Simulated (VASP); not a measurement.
# PbSe2 (R-3m) in VASP: notebook

PbSe2 is run at these levels: LDA, PBE; tasks: single point.

Program: VASP 6.6.1. These are calculated values, not measurements. Logs are shortened: lines on timing, memory, paths and dates and some standing lists are left out, and cuts for length are marked.

**1. The cell of the first run**

The structure is trigonal, space group R-3m (No. 166). Conventional cell: a = 4.030 Å, b = 4.030 Å, c = 17.141 Å, α = 90.00°, β = 90.00°, γ = 120.00°. Within 3.8 Å of Pb (site symmetry -3m) lie 6 Se at 2.86 Å. Se (site symmetry 3m) has 3 Pb at 2.86 Å and 3 Se at 3.33 Å within 3.8 Å.

**2. Single point, LDA**

Input file INCAR:

```
PREC = Accurate ; ENCUT = 500
EDIFF = 1E-6 ; ISMEAR = -1
SIGMA = 0.02 ; LREAL = F
LASPH = T ; NELM = 120
ALGO = Normal ; ISIF = 2
LWAVE = F ; LCHARG = T
GGA = CA ; LELF = T
LVHAR = T ; NBANDS = 20
GGA_COMPAT = F
```

Input file KPOINTS:

```
Automatic mesh
0
Gamma
  6 6 6
```

Input file POSCAR:

```
PbSe2
1.0
    2.0150468078      1.1633878169      5.7137171036
   -2.0150468078      1.1633878169      5.7137171036
    0.0000000000     -2.3267756338      5.7137171036
Pb Se
1 2
Direct
    0.0000000000      0.0000000000      0.0000000000
    0.2362761235      0.2362761235      0.2362761235
    0.7637238765      0.7637238765      0.7637238765
```

Potentials or basis: VASP PAW LDA potentials, release 64 (Pb_d, Se).

Run with:

```bash
$ cat potpaw_LDA.64/Pb_d/POTCAR potpaw_LDA.64/Se/POTCAR > POTCAR
$ mpirun -np 1 vasp_std > vasp.out
```

OUTCAR:

```text
PREC = Accurate
   ENCUT = 500
   EDIFF = 1E-6
   ISMEAR = -1
   LREAL = F
   LASPH = T
   NELM = 120
   ISIF = 2
   GGA = CA

 ion  position               nearest neighbor table
   1  0.000  0.000  0.000-   3 2.86   2 2.86   3 2.86   3 2.86   2 2.86   2 2.86
   2  0.236  0.236  0.236-   1 2.86   1 2.86   1 2.86
   3  0.764  0.764  0.764-   1 2.86   1 2.86   1 2.86

  LATTYP: Found a trigonal (rhomboedric) cell.
 ALAT       =     6.1693150341
 COS(alpha) =     0.7866334291

  Lattice vectors:

 A1 = (   2.0150468078,   1.1633878169,   5.7137171036)
 A2 = (  -2.0150468078,   1.1633878169,   5.7137171036)
 A3 = (   0.0000000000,  -2.3267756338,   5.7137171036)

Analysis of symmetry for initial positions (statically):
=====================================================================
 Subroutine PRICEL returns:
 Original cell was already a primitive cell.

 Routine SETGRP: Setting up the symmetry group for a
 trigonal (rhombohedral) supercell.

 Subroutine GETGRP returns: Found 12 space group operations
 (whereof 12 operations were pure point group operations)
 out of a pool of 12 trial point group operations.

The static configuration has the point symmetry D_3d.

Analysis of symmetry for dynamics (positions and initial velocities):
=====================================================================
 Subroutine PRICEL returns:
 Original cell was already a primitive cell.

 Routine SETGRP: Setting up the symmetry group for a
 trigonal (rhombohedral) supercell.

 Subroutine GETGRP returns: Found 12 space group operations
 (whereof 12 operations were pure point group operations)
 out of a pool of 12 trial point group operations.

The dynamic configuration has the point symmetry D_3d.

 Subroutine INISYM returns: Found 12 space group operations
 (whereof 12 operations are pure point group operations),
 and found     1 'primitive' translations

----------------------------------------------------------------------------------------

                                     Primitive cell

  volume of cell :      80.3673

  direct lattice vectors                    reciprocal lattice vectors
     2.015046808  1.163387817  5.713717104     0.248133194  0.143259766  0.058339138
    -2.015046808  1.163387817  5.713717104    -0.248133194  0.143259766  0.058339138
     0.000000000 -2.326775634  5.713717104     0.000000000 -0.286519532  0.058339138

  length of vectors
     6.169315034  6.169315034  6.169315034     0.292398525  0.292398525  0.292398525

  position of ions in fractional coordinates (direct lattice)
     0.000000000  0.000000000  0.000000000
     0.236276123  0.236276123  0.236276123
     0.763723877  0.763723877  0.763723877

  ion indices of the primitive-cell ions
   primitive index   ion index
                 1           1
                 2           2
                 3           3

----------------------------------------------------------------------------------------

 KPOINTS: Automatic mesh

Automatic generation of k-mesh.
 Grid dimensions read from file:
 generate k-points for:    6    6    6

 Generating k-lattice:

  Cartesian coordinates                     Fractional coordinates (reciprocal lattice)
     0.041355532  0.023876628  0.009723190     0.166666667  0.000000000  0.000000000
    -0.041355532  0.023876628  0.009723190     0.000000000  0.166666667  0.000000000
     0.000000000 -0.047753255  0.009723190     0.000000000  0.000000000  0.166666667

  Length of vectors
     0.048733088  0.048733088  0.048733088

  Shift w.r.t. Gamma in fractional coordinates (k-lattice)
     0.000000000  0.000000000  0.000000000

 Subroutine IBZKPT returns following result:
 ===========================================

 Found     32 irreducible k-points:

 Following reciprocal coordinates:
            Coordinates               Weight
  0.000000  0.000000  0.000000      1.000000
  0.166667  0.000000  0.000000      6.000000
  0.333333  0.000000 -0.000000      6.000000
  0.500000  0.000000  0.000000      3.000000
  0.166667  0.166667  0.000000      6.000000
  0.333333  0.166667  0.000000     12.000000
[... 16 lines left out ...]
  0.500000  0.500000  0.166667      6.000000
 -0.333333  0.500000  0.166667     12.000000
 [... further k-points ...]
   k-points           NKPTS =     32   k-points in BZ     NKDIM =     32   number of bands    NBANDS=     20
   number of dos      NEDOS =    301   number of ions     NIONS =      3
   total plane-waves  NPLWV = 110592
   dimension x,y,z NGX =    48 NGY =   48 NGZ =   48
   dimension x,y,z NGXF=    96 NGYF=   96 NGZF=   96
   ions per type =               1   2
   NGX,Y,Z   is equivalent  to a cutoff of  12.93, 12.93, 12.93 a.u.
   NGXF,Y,Z  is equivalent  to a cutoff of  25.87, 25.87, 25.87 a.u.
 SYSTEM =  unknown system
   PREC   = accura    normal or accurate (medium, high low for compatibility)
   ISTART =      0    job   : 0-new  1-cont  2-samecut
   ICHARG =      2    charge: 1-file 2-atom 10-const
   ISPIN  =      1    spin polarized calculation?
   LNONCOLLINEAR =      F non collinear calculations
   LSORBIT =      F    spin-orbit coupling
   LASPH  =      T    aspherical Exc in radial PAW
   ENCUT  =  500.0 eV  36.75 Ry    6.06 a.u.  11.25 11.25 11.25*2*pi/ulx,y,z
   NELM   =    120;   NELMIN=  2; NELMDL= -5     # of ELM steps
   EDIFF  = 0.1E-05   stopping-criterion for ELM
   LREAL  =      F    real-space projection
   EDIFFG = 0.1E-04   stopping-criterion for IOM
   NSW    =      0    number of steps for IOM
   IBRION =     -1    ionic relax: 0-MD 1-quasi-New 2-CG
   NFREE  =      0    steps in history (QN), initial steepest desc. (CG)
   ISIF   =      2    stress and relaxation
   ISYM   =      2    0-nonsym 1-usesym 2-fastsym
   POTIM  = 0.5000    time-step for ionic-motion
   TEBEG  =    0.0;   TEEND  =   0.0 temperature during run
   PSTRESS=    0.0 pullay stress
   NELECT =      26.0000    total number of electrons
   NUPDOWN=      -1.0000    fix difference up-down
   EMIN   =  10.00;   EMAX   =-10.00  energy-range for DOS
   EFERMI =   0.00;   METHOD = LEGACY
   ISMEAR =    -1;   SIGMA  =   0.02  broadening in eV -4-tet -1-fermi 0-gaus
   EFERMI_NEDOS =   21; number of points for ismear=-14 and -15
   IALGO  =     38    algorithm
   IMIX   =      4    mixing-type and parameters
     AMIX     =   0.40;   BMIX     =  1.00
     AMIX_MAG =   1.60;   BMIX_MAG =  1.00
  volume/ion in A,a.u.               =      26.79       180.78
  Fermi-wavevector in a.u.,A,eV,Ry     =   1.123844  2.123757 17.184506  1.263026
  Thomas-Fermi vector in A             =   2.260513
   LORBIT       =      0    0 simple, 1 ext, 2 COOP (PROOUT), +10 PAW based schemes
   GGA     = CA    functional components
   LHFCALC =     F    Hartree Fock is set to
   AEXX    =    0.0000 exact exchange contribution
   IVDW    =     0    specifies the selected vdW correction
   LEPSILON=     F    determine dielectric tensor
   LRPA    =     F    only Hartree local field effects (RPA)
 non-spin polarized calculation
  energy-cutoff  :      500.00
  volume of cell :       80.37
 maximum number of plane-waves:      2061
 NGX is ok and might be reduce to    48
   NGX = 23   NGY = 23   NGZ = 23

 number of electron      26.0000002 magnetization

 Free energy of the ion-electron system (eV)
  ---------------------------------------------------
  ext. energy  EPLUGINS =         0.00000000
  ---------------------------------------------------
  free energy    TOTEN  =       -12.70278009 eV

  energy without entropy =      -12.69848179  energy(sigma->0) =      -12.70063094

 E-fermi :   4.0802     XC(G=0):  -9.8755

 val. band max:        4.0736815277   @ k =  -0.1667   0.3333   0.1667
 cond. band min:       4.0863670271   @ k =   0.3333   0.3333  -0.0000
 fundamental gap:      0.0126854994
 Fermi energy:         4.0802068623

 k-point     1 :       0.0000    0.0000    0.0000
  band No.  band energies     occupation
      1     -12.4321      2.00000
      2     -12.4321      2.00000
      3     -12.3825      2.00000
      4     -12.3498      2.00000
      5     -12.3498      2.00000
      6      -9.7491      2.00000
[... 12 lines left out ...]
     19      12.1354      0.00000
     20      12.1354      0.00000

 k-point     2 :       0.1667    0.0000    0.0000
  band No.  band energies     occupation
      1     -12.4681      2.00000
      2     -12.4180      2.00000
      3     -12.3718      2.00000
      4     -12.3587      2.00000
      5     -12.3466      2.00000
      6      -9.5035      2.00000
[... 12 lines left out ...]
     19      12.4969      0.00000
     20      12.6958      0.00000

 k-point     3 :       0.3333    0.0000   -0.0000
  band No.  band energies     occupation
      1     -12.5476      2.00000
      2     -12.4025      2.00000
      3     -12.3840      2.00000
      4     -12.3354      2.00000
      5     -12.3270      2.00000
      6      -8.8195      2.00000
[... 12 lines left out ...]
     19      12.6602      0.00000
     20      13.9024      0.00000

 k-point     4 :       0.5000    0.0000    0.0000
  band No.  band energies     occupation
      1     -12.5879      2.00000
      2     -12.4006      2.00000
      3     -12.3918      2.00000
      4     -12.3212      2.00000
      5     -12.3111      2.00000
      6      -8.0144      2.00000
[... 12 lines left out ...]
     19      13.6472      0.00000
     20      13.8862      0.00000

 k-point     5 :       0.1667    0.1667    0.0000
  band No.  band energies     occupation
      1     -12.4680      2.00000
      2     -12.4179      2.00000
      3     -12.3709      2.00000
      4     -12.3593      2.00000
      5     -12.3465      2.00000
      6      -9.4790      2.00000
[... 12 lines left out ...]
     19      12.5009      0.00000
     20      12.8209      0.00000
[... 353 lines left out ...]
      6      -8.0212      2.00000
[... 12 lines left out ...]
     19      12.5632      0.00000
     20      13.8292      0.00000

 k-point    22 :      -0.1667    0.3333    0.1667
  band No.  band energies     occupation
      1     -12.5526      2.00000
      2     -12.4319      2.00000
      3     -12.3759      2.00000
      4     -12.3348      2.00000
      5     -12.3176      2.00000
      6      -8.3697      2.00000
[... 12 lines left out ...]
     19      12.6081      0.00000
     20      13.3314      0.00000

 k-point    23 :       0.5000    0.5000    0.1667
  band No.  band energies     occupation
      1     -12.5484      2.00000
      2     -12.4017      2.00000
      3     -12.3835      2.00000
      4     -12.3343      2.00000
      5     -12.3270      2.00000
      6      -8.5699      2.00000
[... 12 lines left out ...]
     19      12.3665      0.00000
     20      13.5486      0.00000

 k-point    24 :      -0.3333    0.5000    0.1667
  band No.  band energies     occupation
      1     -12.5544      2.00000
      2     -12.4315      2.00000
      3     -12.3759      2.00000
      4     -12.3345      2.00000
      5     -12.3168      2.00000
      6      -8.1453      2.00000
[... 12 lines left out ...]
     19      12.6510      0.00000
     20      14.1920      0.00000

 [... further k-points ...]
[... 5 lines left out ...]
  --------------------------------------------------------------------------------------
  -------------------------------------------------------------------------------------
  Total       -0.8731897     -0.8731897     -1.2038451      0.0000000      0.0000000      0.0000000
  in kB      -17.4076256    -17.4076256    -23.9994639      0.0000000      0.0000000      0.0000000
  external PRESSURE =     -19.6049051 kB  Pullay stress =       0.0000000 kB

 VOLUME and BASIS-vectors are now :
 -----------------------------------------------------------------------------
  energy-cutoff  :      500.00
  volume of cell :       80.37
      direct lattice vectors                 reciprocal lattice vectors
     2.015046808  1.163387817  5.713717104     0.248133194  0.143259766  0.058339138
    -2.015046808  1.163387817  5.713717104    -0.248133194  0.143259766  0.058339138
     0.000000000 -2.326775634  5.713717104     0.000000000 -0.286519532  0.058339138

 POSITION                                       TOTAL-FORCE (eV/Angst)
 -----------------------------------------------------------------------------------
      0.00000      0.00000      0.00000         0.000000     -0.000000      0.000000
      0.00000      0.00000      4.05004         0.000000      0.000000     -0.204040
      0.00000      0.00000     13.09111         0.000000     -0.000000      0.204040
 -----------------------------------------------------------------------------------
    total drift:                               -0.000000     -0.000000     -0.000000

  FREE ENERGIE OF THE ION-ELECTRON SYSTEM (eV)
  ---------------------------------------------------
  free  energy   TOTEN  =       -12.7027800927 eV

  energy  without entropy=      -12.6984817878  energy(sigma->0) =      -12.70063094
```

Run time: 90 s. Hardware: 1 thread of Intel Xeon 8481C, shared host; peak memory 0.27 GiB.

Results:

* Free energy: -12.7028 eV
* Pressure: -2.0 GPa
* Largest force: 0.204 eV/Å
* Band gap on the k mesh: zero (bands 13 and 14 overlap by 0.62 eV)

Forces on the atoms (eV/Å):
```
Pb   0.000  0.000  0.000
Se   0.000  0.000 -0.204
Se   0.000  0.000  0.204
```

Stress tensor (GPa, compression positive):
```
-1.74  0.00  0.00
 0.00 -1.74  0.00
 0.00  0.00 -2.40
```

Levels at points of the mesh, in eV from the Fermi level:
| k point | band 10 | band 11 | band 12 | band 13 | band 14 | band 15 | band 16 | band 17 |
| --- | --- | --- | --- | --- | --- | --- | --- | --- |
| (0.00, 0.00, 0.00) | -0.83 | -0.76 | -0.64 | -0.64 | -0.31 | 2.83 | 3.91 | 3.91 |
| (0.50, 0.00, 0.00) | -2.91 | -2.15 | -1.99 | -1.35 | 0.71 | 3.34 | 5.71 | 5.71 |
| (0.50, 0.50, 0.00) | -2.70 | -1.62 | -1.29 | -0.07 | 0.18 | 2.91 | 4.33 | 5.10 |
| (0.50, 0.50, 0.50) | -1.28 | -1.28 | -0.19 | -0.19 | 1.84 | 2.59 | 4.24 | 4.24 |

Caveat: semilocal functionals underestimate gaps, and a narrow one can read as zero; spin-orbit coupling is left out, which moves the levels of the heavy elements.

**3. Single point, PBE**

Input file INCAR:

```
PREC = Accurate
ENCUT = 500
EDIFF = 1E-6
ISMEAR = 1
SIGMA = 0.2
LREAL = F
LASPH = T
NELM = 120
ALGO = Normal
ISIF = 2
LWAVE = F
LCHARG = F
GGA = PE
NBANDS = 20
GGA_COMPAT = F
```

Input file KPOINTS:

```
regular mesh
0
Gamma
  6 6 6
```

POSCAR is that of step 2.

Potentials or basis: VASP PAW PBE potentials, release 64 (Pb_d, Se).

Run with:

```bash
$ cat potpaw_PBE.64/Pb_d/POTCAR potpaw_PBE.64/Se/POTCAR > POTCAR
$ mpirun -np 1 vasp_std > vasp.out
```

It took 65 s on 1 thread of Intel Xeon 8481C, shared host; peak memory 0.33 GiB.

It converged, with:

- Free energy: -10.6628 eV
- Pressure: 2.6 GPa
- Largest force: 0.369 eV/Å
- Band gap on the k mesh: zero (bands 13 and 14 overlap by 0.62 eV)

Forces in eV/Å, atoms in the order of the input:
```
Pb   0.000  0.000  0.000
Se   0.000  0.000 -0.369
Se   0.000  0.000  0.369
```

Stress tensor (GPa, compression positive):
```
2.70 0.00 0.00
0.00 2.70 0.00
0.00 0.00 2.53
```

Levels at points of the mesh, in eV from the Fermi level:
```
           k point  band 11  band 12  band 13  band 14  band 15  band 16
(0.00, 0.00, 0.00)    -0.70    -0.66    -0.66    -0.30     2.93     3.99
(0.50, 0.00, 0.00)    -2.16    -2.00    -1.37     0.73     3.46     5.78
(0.50, 0.50, 0.00)    -1.63    -1.25    -0.10     0.16     3.03     4.40
(0.50, 0.50, 0.50)    -1.30    -0.22    -0.22     1.85     2.74     4.32
```

Caveat: semilocal functionals underestimate gaps, and a narrow one can read as zero; spin-orbit coupling is left out, which moves the levels of the heavy elements.

The gap in the log of VASP goes by the Fermi energy; the results here count the filled bands.